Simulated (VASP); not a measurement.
# ZnCd (Pm-3m) in VASP: single point with PBEsol

Aim: the single point of ZnCd with PBEsol.

Everything below comes from runs of VASP 6.6.1. Logs are shortened: lines on timing, memory, paths and dates and some standing lists are left out, and cuts for length are marked.

## Step 1: The cell of the first run

Symmetry: Pm-3m, No. 221, cubic system. The conventional cell has a = 3.353 Å, b = 3.353 Å, c = 3.353 Å, α = 90.00°, β = 90.00°, γ = 90.00°. Cd (site symmetry m-3m) has 8 Zn at 2.90 Å and 6 Cd at 3.35 Å within 3.8 Å. Within 3.8 Å of Zn (site symmetry m-3m) lie 8 Cd at 2.90 Å and 6 Zn at 3.35 Å.

## Step 2: Single point, PBEsol

POSCAR reads:

```
ZnCd
1.0
    3.3533590000      0.0000000000      0.0000000000
    0.0000000000      3.3533590000      0.0000000000
    0.0000000000      0.0000000000      3.3533590000
Cd Zn
1 1
Direct
    0.5000000000      0.5000000000      0.5000000000
    0.0000000000      0.0000000000      0.0000000000
```

INCAR.step1 reads:

```
SYSTEM = ZnCd
ALGO     = Normal         ! electronic algorithm
EDIFF    = 1E-6           ! SCF threshold, eV
ENCUT    = 400            ! plane-wave cutoff, eV
GGA      = PS             ! functional
GGA_COMPAT= .FALSE.      
ISIF     = 2              ! what is computed and relaxed
ISMEAR   = 1              ! smearing method
LASPH    = .TRUE.         ! aspherical terms in the spheres
LCHARG   = .TRUE.         ! write CHGCAR
LORBIT   = 11             ! projections on sites
LREAL    = .FALSE.        ! projectors in reciprocal space
LWAVE    = .FALSE.        ! write WAVECAR
NBANDS   = 19             ! bands
NEDOS    = 2001           ! points of the DOS
NELM     = 120            ! most SCF steps
PREC     = Accurate       ! precision mode
SIGMA    = 0.0225         ! smearing width, eV
```

KPOINTS.step1 reads:

```
k-points
0
G
  8 8 8
  0 0 0
```

INCAR.step2 reads:

```
SYSTEM = ZnCd
ALGO     = Normal         ! electronic algorithm
EDIFF    = 1E-6           ! SCF threshold, eV
ENCUT    = 400            ! plane-wave cutoff, eV
GGA      = PS             ! functional
GGA_COMPAT= .FALSE.      
ICHARG   = 11             ! starting density
ISIF     = 2              ! what is computed and relaxed
ISMEAR   = -5             ! smearing method
LASPH    = .TRUE.         ! aspherical terms in the spheres
LCHARG   = .FALSE.        ! write CHGCAR
LORBIT   = 11             ! projections on sites
LREAL    = .FALSE.        ! projectors in reciprocal space
LWAVE    = .FALSE.        ! write WAVECAR
NEDOS    = 1001           ! points of the DOS
NELM     = 120            ! most SCF steps
PREC     = Accurate       ! precision mode
SIGMA    = 0.0225         ! smearing width, eV
```

KPOINTS.step2 reads:

```
k-points
0
G
  12 12 12
  0 0 0
```

Potentials or basis: VASP PAW PBE potentials, release 64 (Cd, Zn).

On the command line:

```console
$ cat potpaw_PBE.64/Cd/POTCAR potpaw_PBE.64/Zn/POTCAR > POTCAR
$ cp INCAR.step1 INCAR
$ cp KPOINTS.step1 KPOINTS
$ mpirun -np 1 vasp_std > vasp.out
$ cp INCAR.step2 INCAR
$ cp KPOINTS.step2 KPOINTS
$ mpirun -np 1 vasp_std > vasp.out
```

OUTCAR:

```text
SYSTEM = ZnCd
   EDIFF = 1E-6
   ENCUT = 400
   GGA = PS
   ICHARG = 11
   ISIF = 2
   ISMEAR = -5
   LASPH = .TRUE.
   LORBIT = 11
   LREAL = .FALSE.
   NELM = 120
   PREC = Accurate

 ion  position               nearest neighbor table
   1  0.500  0.500  0.500-   2 2.90   2 2.90   2 2.90   2 2.90   2 2.90   2 2.90   2 2.90   2 2.90

   2  0.000  0.000  0.000-   1 2.90   1 2.90   1 2.90   1 2.90   1 2.90   1 2.90   1 2.90   1 2.90

  LATTYP: Found a simple cubic cell.
 ALAT       =     3.3533590000

  Lattice vectors:

 A1 = (   3.3533590000,   0.0000000000,   0.0000000000)
 A2 = (   0.0000000000,   3.3533590000,   0.0000000000)
 A3 = (   0.0000000000,   0.0000000000,   3.3533590000)

Analysis of symmetry for initial positions (statically):
=====================================================================
 Subroutine PRICEL returns:
 Original cell was already a primitive cell.

 Routine SETGRP: Setting up the symmetry group for a
 simple cubic supercell.

 Subroutine GETGRP returns: Found 48 space group operations
 (whereof 48 operations were pure point group operations)
 out of a pool of 48 trial point group operations.

The static configuration has the point symmetry O_h .

Analysis of symmetry for dynamics (positions and initial velocities):
=====================================================================
 Subroutine PRICEL returns:
 Original cell was already a primitive cell.

 Routine SETGRP: Setting up the symmetry group for a
 simple cubic supercell.

 Subroutine GETGRP returns: Found 48 space group operations
 (whereof 48 operations were pure point group operations)
 out of a pool of 48 trial point group operations.

The dynamic configuration has the point symmetry O_h .

 Subroutine INISYM returns: Found 48 space group operations
 (whereof 48 operations are pure point group operations),
 and found     1 'primitive' translations

----------------------------------------------------------------------------------------

                                     Primitive cell

  volume of cell :      37.7086

  direct lattice vectors                    reciprocal lattice vectors
     3.353359000  0.000000000  0.000000000     0.298208453  0.000000000  0.000000000
     0.000000000  3.353359000  0.000000000     0.000000000  0.298208453  0.000000000
     0.000000000  0.000000000  3.353359000     0.000000000  0.000000000  0.298208453

  length of vectors
     3.353359000  3.353359000  3.353359000     0.298208453  0.298208453  0.298208453

  position of ions in fractional coordinates (direct lattice)
     0.500000000  0.500000000  0.500000000
     0.000000000  0.000000000  0.000000000

  ion indices of the primitive-cell ions
   primitive index   ion index
                 1           1
                 2           2

----------------------------------------------------------------------------------------

 KPOINTS: k-points

Automatic generation of k-mesh.
 Grid dimensions read from file:
 generate k-points for:   12   12   12

 Generating k-lattice:

  Cartesian coordinates                     Fractional coordinates (reciprocal lattice)
     0.024850704  0.000000000  0.000000000     0.083333333  0.000000000  0.000000000
     0.000000000  0.024850704  0.000000000     0.000000000  0.083333333  0.000000000
     0.000000000  0.000000000  0.024850704     0.000000000  0.000000000  0.083333333

  Length of vectors
     0.024850704  0.024850704  0.024850704

  Shift w.r.t. Gamma in fractional coordinates (k-lattice)
     0.000000000  0.000000000  0.000000000

 TETIRR: Found    854 inequivalent tetrahedra from    10368

 Subroutine IBZKPT returns following result:
 ===========================================

 Found     84 irreducible k-points:

 Following reciprocal coordinates:
            Coordinates               Weight
  0.000000  0.000000  0.000000      1.000000
  0.083333  0.000000  0.000000      6.000000
  0.166667  0.000000  0.000000      6.000000
  0.250000  0.000000  0.000000      6.000000
  0.333333  0.000000  0.000000      6.000000
  0.416667  0.000000  0.000000      6.000000
[... 16 lines left out ...]
  0.333333  0.333333  0.000000     12.000000
  0.416667  0.333333  0.000000     24.000000
 [... further k-points ...]
   k-points           NKPTS =     84   k-points in BZ     NKDIM =     84   number of bands    NBANDS=     16
   number of dos      NEDOS =   1001   number of ions     NIONS =      2
   total plane-waves  NPLWV =  13824
   dimension x,y,z NGX =    24 NGY =   24 NGZ =   24
   dimension x,y,z NGXF=    48 NGYF=   48 NGZF=   48
   ions per type =               1   1
   NGX,Y,Z   is equivalent  to a cutoff of  11.90, 11.90, 11.90 a.u.
   NGXF,Y,Z  is equivalent  to a cutoff of  23.80, 23.80, 23.80 a.u.
 SYSTEM =  ZnCd
   PREC   = accura    normal or accurate (medium, high low for compatibility)
   ISTART =      0    job   : 0-new  1-cont  2-samecut
   ICHARG =     11    charge: 1-file 2-atom 10-const
   ISPIN  =      1    spin polarized calculation?
   LNONCOLLINEAR =      F non collinear calculations
   LSORBIT =      F    spin-orbit coupling
   LASPH  =      T    aspherical Exc in radial PAW
   ENCUT  =  400.0 eV  29.40 Ry    5.42 a.u.   5.47  5.47  5.47*2*pi/ulx,y,z
   NELM   =    120;   NELMIN=  2; NELMDL=  0     # of ELM steps
   EDIFF  = 0.1E-05   stopping-criterion for ELM
   LREAL  =      F    real-space projection
   EDIFFG = 0.1E-04   stopping-criterion for IOM
   NSW    =      0    number of steps for IOM
   IBRION =     -1    ionic relax: 0-MD 1-quasi-New 2-CG
   NFREE  =      0    steps in history (QN), initial steepest desc. (CG)
   ISIF   =      2    stress and relaxation
   ISYM   =      2    0-nonsym 1-usesym 2-fastsym
   POTIM  = 0.5000    time-step for ionic-motion
   TEBEG  =    0.0;   TEEND  =   0.0 temperature during run
   PSTRESS=    0.0 pullay stress
   NELECT =      24.0000    total number of electrons
   NUPDOWN=      -1.0000    fix difference up-down
   EMIN   =  10.00;   EMAX   =-10.00  energy-range for DOS
   EFERMI =   0.00;   METHOD = LEGACY
   ISMEAR =    -5;   SIGMA  =   0.02  broadening in eV -4-tet -1-fermi 0-gaus
   EFERMI_NEDOS =   21; number of points for ismear=-14 and -15
   IALGO  =     38    algorithm
   IMIX   =      4    mixing-type and parameters
     AMIX     =   0.40;   BMIX     =  1.00
     AMIX_MAG =   1.60;   BMIX_MAG =  1.00
  volume/ion in A,a.u.               =      18.85       127.24
  Fermi-wavevector in a.u.,A,eV,Ry     =   1.408203  2.661117 26.980830  1.983035
  Thomas-Fermi vector in A             =   2.530384
   LORBIT       =     11    0 simple, 1 ext, 2 COOP (PROOUT), +10 PAW based schemes
   GGA     = PS    functional components
   LHFCALC =     F    Hartree Fock is set to
   AEXX    =    0.0000 exact exchange contribution
   IVDW    =     0    specifies the selected vdW correction
   LEPSILON=     F    determine dielectric tensor
   LRPA    =     F    only Hartree local field effects (RPA)
 non-spin polarized calculation
 Fermi weights with tetrahedron method with Bloechl corrections
  energy-cutoff  :      400.00
  volume of cell :       37.71
 maximum number of plane-waves:       715
 NGX is ok and might be reduce to    24

 number of electron      23.9999998 magnetization

 Free energy of the ion-electron system (eV)
  ---------------------------------------------------
  ext. energy  EPLUGINS =         0.00000000
  ---------------------------------------------------
  free energy    TOTEN  =        -2.48544904 eV

  energy without entropy =       -2.48544904  energy(sigma->0) =       -2.48544904

 E-fermi :   2.7905     XC(G=0): -11.3068

 val. band max:        2.8893399969   @ k =   0.4167   0.4167   0.3333
 cond. band min:       2.5228752351   @ k =   0.3333   0.3333   0.1667
 fundamental gap:     -0.3664647618
 Fermi energy:         2.7904694175

 k-point     1 :       0.0000    0.0000    0.0000
  band No.  band energies     occupation
      1      -6.7100      2.00000
      2      -6.6939      2.00000
      3      -6.6939      2.00000
      4      -6.0435      2.00000
      5      -6.0435      2.00000
      6      -6.0435      2.00000
[... 8 lines left out ...]
     15       8.9761      0.00000
     16      11.0181      0.00000

 k-point     2 :       0.0833    0.0000    0.0000
  band No.  band energies     occupation
      1      -6.6825      2.00000
      2      -6.6706      2.00000
      3      -6.6020      2.00000
      4      -6.0531      2.00000
      5      -6.0531      2.00000
      6      -6.0361      2.00000
[... 8 lines left out ...]
     15       9.4254      0.00000
     16      11.0677      0.00000

 k-point     3 :       0.1667    0.0000    0.0000
  band No.  band energies     occupation
      1      -6.6495      2.00000
      2      -6.6002      2.00000
      3      -6.2875      2.00000
      4      -6.0779      2.00000
      5      -6.0779      2.00000
      6      -6.0141      2.00000
[... 8 lines left out ...]
     15       9.8058      0.00000
     16      11.2167      0.00000

 k-point     4 :       0.2500    0.0000    0.0000
  band No.  band energies     occupation
      1      -6.6028      2.00000
      2      -6.5022      2.00000
      3      -6.1125      2.00000
      4      -6.1125      2.00000
      5      -5.9829      2.00000
      6      -5.7872      2.00000
[... 8 lines left out ...]
     15      10.1460      0.00000
     16      11.4640      0.00000

 k-point     5 :       0.3333    0.0000    0.0000
  band No.  band energies     occupation
      1      -6.5544      2.00000
      2      -6.4009      2.00000
      3      -6.1480      2.00000
      4      -6.1480      2.00000
      5      -5.9507      2.00000
      6      -5.2093      2.00000
[... 8 lines left out ...]
     15      10.5854      0.00000
     16      11.7987      0.00000

 k-point     6 :       0.4167    0.0000    0.0000
  band No.  band energies     occupation
      1      -6.5176      2.00000
      2      -6.3243      2.00000
      3      -6.1743      2.00000
      4      -6.1743      2.00000
      5      -5.9262      2.00000
      6      -4.8986      2.00000
[... 8 lines left out ...]
     15      11.1571      0.00000
     16      12.1672      0.00000
[... 267 lines left out ...]
 k-point    21 :       0.4167    0.2500    0.0000
  band No.  band energies     occupation
      1      -6.5597      2.00000
      2      -6.4651      2.00000
      3      -6.2441      2.00000
      4      -6.1284      2.00000
      5      -6.0397      2.00000
      6      -4.7624      2.00000
[... 8 lines left out ...]
     15      10.3808      0.00000
     16      12.2712      0.00000

 k-point    22 :       0.5000    0.2500    0.0000
  band No.  band energies     occupation
      1      -6.5793      2.00000
      2      -6.4579      2.00000
      3      -6.2551      2.00000
      4      -6.1380      2.00000
      5      -6.0092      2.00000
      6      -4.7615      2.00000
[... 8 lines left out ...]
     15      11.0696      0.00000
     16      12.2016      0.00000

 k-point    23 :       0.3333    0.3333    0.0000
  band No.  band energies     occupation
      1      -6.6230      2.00000
      2      -6.4717      2.00000
      3      -6.2505      2.00000
      4      -6.1708      2.00000
      5      -5.9823      2.00000
      6      -4.7801      2.00000
[... 8 lines left out ...]
     15      10.1409      0.00000
     16      12.1778      0.00000

 k-point    24 :       0.4167    0.3333    0.0000
  band No.  band energies     occupation
      1      -6.7004      2.00000
      2      -6.4635      2.00000
      3      -6.2771      2.00000
      4      -6.2172      2.00000
      5      -5.8802      2.00000
      6      -4.7876      2.00000
[... 8 lines left out ...]
     15      10.8929      0.00000
     16      12.6951      0.00000

 [... further k-points ...]

------------------------ aborting loop because EDIFF is reached ----------------------------------------

  FORCE on cell =-STRESS in cart. coord.  units (eV):
  Direction    XX          YY          ZZ          XY          YZ          ZX
  --------------------------------------------------------------------------------------
  -------------------------------------------------------------------------------------
  Total       -1.4079575     -1.4079575     -1.4079575      0.0000000      0.0000000      0.0000000
  in kB      -59.8218683    -59.8218683    -59.8218683      0.0000000      0.0000000      0.0000000
  external PRESSURE =     -59.8218683 kB  Pullay stress =       0.0000000 kB

 VOLUME and BASIS-vectors are now :
 -----------------------------------------------------------------------------
  energy-cutoff  :      400.00
  volume of cell :       37.71
      direct lattice vectors                 reciprocal lattice vectors
     3.353359000  0.000000000  0.000000000     0.298208453  0.000000000  0.000000000
     0.000000000  3.353359000  0.000000000     0.000000000  0.298208453  0.000000000
     0.000000000  0.000000000  3.353359000     0.000000000  0.000000000  0.298208453

 POSITION                                       TOTAL-FORCE (eV/Angst)
 -----------------------------------------------------------------------------------
      1.67668      1.67668      1.67668         0.000000      0.000000      0.000000
      0.00000      0.00000      0.00000         0.000000      0.000000      0.000000
 -----------------------------------------------------------------------------------
    total drift:                                0.000000      0.000000     -0.000000

  FREE ENERGIE OF THE ION-ELECTRON SYSTEM (eV)
  ---------------------------------------------------
  free  energy   TOTEN  =        -2.4854490353 eV

  energy  without entropy=       -2.4854490353  energy(sigma->0) =       -2.48544904

 total charge

# of ion       s       p       d       tot
------------------------------------------
    1        0.518   0.311   9.480  10.309
    2        0.629   0.339   9.723  10.691
--------------------------------------------------
tot          1.147   0.650  19.203  21.000
```

It took 24 s on 1 thread of Intel Xeon 8481C, shared host; peak memory 0.16 GiB.

What came out:

| Property | Result |
| --- | --- |
| Valence electrons inside the program's atomic spheres | Cd 10.31; Zn 10.69 |

Caveat: the PAW data sets were made with another functional, which shifts forces and pressure a little.
